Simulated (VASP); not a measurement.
Write the native input for VASP 6.6.1 that does the following.

- Task: single point
- Functional: PBE
- Dispersion: D3(BJ)
- Potentials or basis: VASP PAW PBE potentials, release 64 (Zn, Se)
- Cutoff: 400 eV
- k mesh: 9 × 9 × 1
- Occupations: gaussian, width 0.05 eV
- Spin: no spin polarisation
- Dipole correction: yes
- Further INCAR settings: ALGO = Normal; EDIFF = 1e-06; NBANDS = 26; NELMDL = -8

The structure of ZnSe lies in POSCAR:

```
ZnSe
1.0
    4.0653987105      0.0000000000      0.0000000000
   -2.0326993553      3.5207385598      0.0000000000
    0.0000000000      0.0000000000     18.0124956059
Zn Se
2 2
Direct
    0.3333333333      0.6666666667      0.2640526836
    1.3333333333     -0.3333333333      0.5308812180
    0.6666666667      0.3333333333      0.2498265703
    1.0000000000      0.0000000000      0.5166551047
```

This cell differs from its parent crystal: layers slid over each other.

One way to write it, as run:

INCAR

```
SYSTEM = ZnSe
ALGO = Normal ; DIPOL = 0.5 0.5 0.390
EDIFF = 1E-6 ; ENCUT = 400
GGA = PE ; GGA_COMPAT = .False.
IDIPOL = 3 ; ISIF = 2
ISMEAR = 0 ; IVDW = 12
LASPH = .True. ; LCHARG = .False.
LDIPOL = .True. ; LREAL = .False.
LWAVE = .False. ; NBANDS = 26
NELM = 120 ; NELMDL = -8
PREC = Accurate ; SIGMA = 0.05
```

KPOINTS

```
k-points
0
Gamma
  9 9 1
  0 0 0
```

Potentials or basis: VASP PAW PBE potentials, release 64 (Zn, Se).

Launch:

```bash
$ cat potpaw_PBE.64/Zn/POTCAR potpaw_PBE.64/Se/POTCAR > POTCAR
$ mpirun -np 1 vasp_std > vasp.out
```

It gave:

| Item | Value |
| --- | --- |
| Largest force | 0.064 eV/Å |
| Band gap on the k mesh | 1.33 eV |
| Dispersion energy per atom | -0.164 eV |

Caveat: the cell differs from its parent crystal (layers slid over each other).

Wall time 77 s on 1 thread of Intel(R) Xeon(R) Platinum 8559C (Emerald Rapids) (shared host), peak memory 0.32 GiB.
